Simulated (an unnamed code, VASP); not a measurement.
# BiBr3: VASP beside the unnamed code

```
Bi Br
1.0
     6.75600    0.00000    0.00000
     0.00000    9.84800    0.00000
    -2.83445    0.00000    7.93813
Bi Br
4 12
Direct
  0.96800 0.68580 0.31850
  0.03200 0.18580 0.18150
  0.03200 0.31420 0.68150
  0.96800 0.81420 0.81850
  0.21900 0.94260 0.19520
  0.78100 0.44260 0.30480
  0.78100 0.05740 0.80480
  0.21900 0.55740 0.69520
  0.22210 0.58090 0.17260
  0.77790 0.08090 0.32740
  0.77790 0.41910 0.82740
  0.22210 0.91910 0.67260
  0.66210 0.75220 0.03560
  0.33790 0.25220 0.46440
  0.33790 0.24780 0.96440
  0.66210 0.74780 0.53560
```

Alike in both runs: task electric field gradients; functional LDA; k mesh 5 × 3 × 4; occupations fermi-dirac, width 0.02 eV; no spin polarisation.

|  | VASP | unnamed code |
| --- | --- | --- |
| version | VASP 6.6.1 | unnamed code |
| potentials or method | VASP PAW LDA potentials, release 64 (Bi_d, Br) | plane-wave PAW, scalar-relativistic |
| plane-wave cutoff (eV) | 400 | 420 |
| valence electrons in the cell | 144 | 144 |

|  | VASP | unnamed code | unnamed code less VASP |
| --- | --- | --- | --- |
| gap on the k mesh at the Fermi level (eV) | 2.57 | 2.57 | -0.005 |
| pressure (GPa) | -1.2 | -1.2 | -0.03 |
| traceless stress, the component that is largest in VASP (GPa) | 0.27 | 0.26 | -0.005 |
| rms of the force components (eV/Å) | 0.160 | 0.146 | -0.0141 |
| size of Vzz on the site where it differs most (V/Å²) | 345.9 | 358.3 | +12.44 |

LDA's correlation is that of Perdew and Zunger in VASP and of Perdew and Wang (1992) in the unnamed code. Atom by atom the forces differ by 0.018 eV/Å (rms over components).

Neither program's run includes spin-orbit coupling.

Cost of the runs:

|  | VASP | unnamed code |
| --- | --- | --- |
| wall time | not given | 26 s |
| run on | 1 core | 4 threads |
| processor | Intel Xeon 8259CL | Arm Neoverse V1 |
| launch command | `mpirun -np 1 vasp_std > vasp.out` | `dft run input.yaml --threads 4 --pin off --max-ram 10240MiB --backend cpu --events-out ev --progress --plain --runs-dir out` |

Each time is that of a single run on a shared host, so it is rough. A time includes anything else that the run computed. The unnamed code was a development build. These times show the scale of the cost.
